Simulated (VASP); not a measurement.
A run of VASP 6.6.1:

Contents of INCAR:

```
  PREC = Accurate
  ENCUT = 600
  EDIFF = 1E-6
  ISMEAR = 0
  SIGMA = 0.1929
  LREAL = False
  LASPH = True
  NELM = 120
  ALGO = Normal
  ISIF = 2
  LWAVE = False
  LCHARG = False
  GGA = PE
  NBANDS = 32
  GGA_COMPAT = False
```

KPOINTS

```
regular mesh
0
Gamma
  4 4 4
```

Contents of POSCAR:

```
GaPbF3
1.0
    4.2985700000      0.0000000000      0.0000000000
    0.0000000000      4.2985700000      0.0000000000
    0.0000000000      0.0000000000      4.2985700000
Ga F Pb
1 3 1
Direct
    0.5000000000      0.5000000000      0.5000000000
    0.5000000000      0.0000000000      0.0000000000
    0.0000000000      0.5000000000      0.0000000000
    0.0000000000      0.0000000000      0.5000000000
    0.0000000000      0.0000000000      0.0000000000
```

Potentials or basis: VASP PAW PBE potentials, release 64 (Ga_d, F, Pb_d).

Command:

```console
$ cat potpaw_PBE.64/Ga_d/POTCAR potpaw_PBE.64/F/POTCAR potpaw_PBE.64/Pb_d/POTCAR > POTCAR
$ mpirun -np 1 vasp_std > vasp.out
```

Hardware: 1 thread of Intel Xeon 8481C, on a shared host.

Question: How long does it take, and how much memory?

Answer: Wall time 62 s on 1 thread of Intel Xeon 8481C (shared host), peak memory 0.22 GiB. Counts: scf iterations 15, k points 10.
